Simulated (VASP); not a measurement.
WS2, 3 atoms in the cell. Symmetry: R3m, No. 160, trigonal system. Conventional cell: a = 3.361 Å, b = 3.361 Å, c = 15.102 Å, α = 90.00°, β = 90.00°, γ = 120.00°. W (site symmetry 3m) has 6 S at 2.36 to 2.37 Å within 3.1 Å. Within 3.1 Å of S (site symmetry 3m) lie 3 W at 2.36 Å and 4 S at 2.70 to 3.03 Å. S (site symmetry 3m) has 3 W at 2.37 Å and 4 S at 2.70 to 3.03 Å within 3.1 Å.  This cell differs from its parent crystal: ratio of the length along z to the lengths across it x 0.8, volume and fractional coordinates fixed.

| Property | Result |
| --- | --- |
| Program | VASP 6.6.1 |
| Task | single point |
| Functional | PBEsol |
| Dispersion | D3(BJ) |
| Potentials or basis | VASP PAW PBE potentials, release 64 (W_sv, S) |
| Cutoff | 520 eV |
| k mesh | 12 × 12 × 12 |
| Occupations | gaussian, width 0.05 eV |
| Spin | no spin polarisation |
| Dipole correction | no |
| Further INCAR settings | ALGO = Normal; EDIFF = 1e-06; NBANDS = 20 |

Potentials or basis: VASP PAW PBE potentials, release 64 (W_sv, S).

Command:

```console
$ cat potpaw_PBE.64/W_sv/POTCAR potpaw_PBE.64/S/POTCAR > POTCAR
$ mpirun -np 1 vasp_std > vasp.out
```

Hardware: 1 thread of AMD EPYC 9R45 96-Core Processor (Zen 5) (shared host).

Question: Estimate the wall time of this run.

Answer: It took 2.7 min on 1 thread of AMD EPYC 9R45 96-Core Processor (Zen 5), on a shared host, peak memory 0.33 GiB. Counts: scf iterations 14, k points 189.
